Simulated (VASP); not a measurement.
Wanted: the native input for a VASP 6.6.1 run.

```
Task                               : single point
Functional                         : HSE06
Potentials or basis                : VASP PAW PBE potentials, release 64 (Ni)
Cutoff                             : 520 eV
k mesh                             : 6 × 6 × 6
Occupations                        : fermi-dirac, width 0.1 eV
Spin                               : no spin polarisation
Dipole correction                  : no
Grid for exact exchange (PRECFOCK) : Normal
Further INCAR settings             : ALGO = Normal; EDIFF = 1e-07; NBANDS = 11
Share of exact exchange            : 0.25
Screening parameter                : 0.2079 1/Å
```

The system is Ni.

```
CELL_PARAMETERS angstrom
0.00000 1.70689 1.70689
1.70689 0.00000 1.70689
1.70689 1.70689 0.00000
ATOMIC_POSITIONS crystal
Ni 0.00000 0.00000 0.00000
```

The input as run:

POSCAR

```
Ni
1.0
    0.0000000000      1.7068933900      1.7068933900
    1.7068933900      0.0000000000      1.7068933900
    1.7068933900      1.7068933900      0.0000000000
Ni
1
Direct
    0.0000000000      0.0000000000      0.0000000000
```

INCAR.step1

```
SYSTEM = Ni
PREC = Accurate ; ENCUT = 520
EDIFF = 1E-5 ; ISMEAR = -1
SIGMA = 0.1 ; LREAL = .FALSE.
LASPH = .TRUE. ; NELM = 60
ALGO = Normal ; ISIF = 2
LWAVE = .TRUE. ; NBANDS = 11
GGA = PE
```

INCAR.step2

```
SYSTEM = Ni
PREC = Accurate ; ENCUT = 520
EDIFF = 1E-7 ; ISMEAR = -1
SIGMA = 0.1 ; LREAL = .FALSE.
LASPH = .TRUE. ; NELM = 60
ALGO = Normal ; ISIF = 2
LWAVE = .FALSE. ; LCHARG = .TRUE.
GGA = PE ; LHFCALC = .TRUE.
HFSCREEN = 0.2079 ; PRECFOCK = Normal
LELF = .TRUE. ; LVHAR = .TRUE.
NBANDS = 11 ; ISTART = 1
```

KPOINTS

```
Automatic mesh
0
G
  6 6 6
  0 0 0
```

Potentials or basis: VASP PAW PBE potentials, release 64 (Ni).

Launch:

```bash
$ cat potpaw_PBE.64/Ni/POTCAR > POTCAR
$ cp INCAR.step1 INCAR
$ mpirun -np 1 vasp_std > vasp.out
$ cp INCAR.step2 INCAR
$ mpirun -np 1 vasp_std > vasp.out
```

It gave:

* Pressure: 12.4 GPa
* Band gap on the k mesh: zero (bands 5 and 6 overlap by 2.23 eV)

Caveat: the k points lie up to 0.53 Å⁻¹ apart, too coarse for converged energies and pressures of a metal; the PAW data sets were made with another functional, which shifts forces and pressure a little; the run has no spin polarisation.

Wall time 6.2 min on 1 thread of AMD EPYC 7R13 Processor (Zen 3), on a shared host, peak memory 0.19 GiB.
